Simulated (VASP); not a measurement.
A run of VASP 6.6.1 is set up as follows.

POSCAR

```
SnTe
1.0
    5.3879010655      0.0000000000      0.0000000000
   -2.6939505327      4.6660591958      0.0000000000
    0.0000000000      0.0000000000      6.4239308375
Sn Te
2 2
Direct
    0.3333333333      0.6666666667      0.2500000000
    0.6666666667      0.3333333333      0.7500000000
    0.6666666667      0.3333333333      0.2500000000
    0.3333333333      0.6666666667      0.7500000000
```

Contents of INCAR.step1:

```
SYSTEM = SnTe
PREC     = Accurate       ! precision mode
ENCUT    = 520            ! plane-wave cutoff, eV
EDIFF    = 1E-5           ! SCF threshold, eV
ISMEAR   = 1              ! smearing method
SIGMA    = 0.05           ! smearing width, eV
LREAL    = .False.        ! projectors in reciprocal space
LASPH    = .True.         ! aspherical terms in the spheres
NELM     = 100            ! most SCF steps
ALGO     = Normal         ! electronic algorithm
ISIF     = 2              ! what is computed and relaxed
LWAVE    = .True.         ! write WAVECAR
LCHARG   = .False.        ! write CHGCAR
GGA      = PE             ! functional
NBANDS   = 28             ! bands
KPAR     = 4
```

File INCAR.step2:

```
SYSTEM = SnTe
PREC     = Accurate       ! precision mode
ENCUT    = 520            ! plane-wave cutoff, eV
EDIFF    = 1E-7           ! SCF threshold, eV
ISMEAR   = 1              ! smearing method
SIGMA    = 0.05           ! smearing width, eV
LREAL    = .False.        ! projectors in reciprocal space
LASPH    = .True.         ! aspherical terms in the spheres
NELM     = 100            ! most SCF steps
ALGO     = Normal         ! electronic algorithm
ISIF     = 2              ! what is computed and relaxed
LWAVE    = .False.        ! write WAVECAR
LCHARG   = .False.        ! write CHGCAR
GGA      = PE             ! functional
LHFCALC  = .True.         ! exact exchange
HFSCREEN = 0.2079         ! screening, 1/A
PRECFOCK = Normal       
ISTART   = 1            
NBANDS   = 28             ! bands
KPAR     = 4
```

Contents of KPOINTS:

```
Automatic mesh
0
Gamma
  6 6 2
  0 0 0
```

Potentials or basis: VASP PAW PBE potentials, release 64 (Sn_d, Te).

Command:

```bash
$ cat potpaw_PBE.64/Sn_d/POTCAR potpaw_PBE.64/Te/POTCAR > POTCAR
$ cp INCAR.step1 INCAR
$ mpirun -np 4 vasp_std > vasp.out
$ cp INCAR.step2 INCAR
$ mpirun -np 4 vasp_std > vasp.out
```

Task: Predict the pressure.

Result: 0.2 GPa.

Task: What does it give for the band gap on the k mesh?

Result: 0.73 eV.

Stress tensor (GPa, compression positive):
```
-1.26  0.00  0.00
 0.00 -1.26  0.00
 0.00  0.00  3.02
```

Caveat: the k points lie up to 0.49 Å⁻¹ apart; the PAW data sets were made with another functional, which shifts forces and pressure a little; spin-orbit coupling is left out, which moves the levels of the heavy elements. A k mesh can miss the band edges.

Time and hardware: the HSE06 single point behind this (4 atoms in its input) took 63 min (wall time) on 4 MPI ranks of Intel Xeon Platinum 8375C (Ice Lake). The host was shared with other jobs.
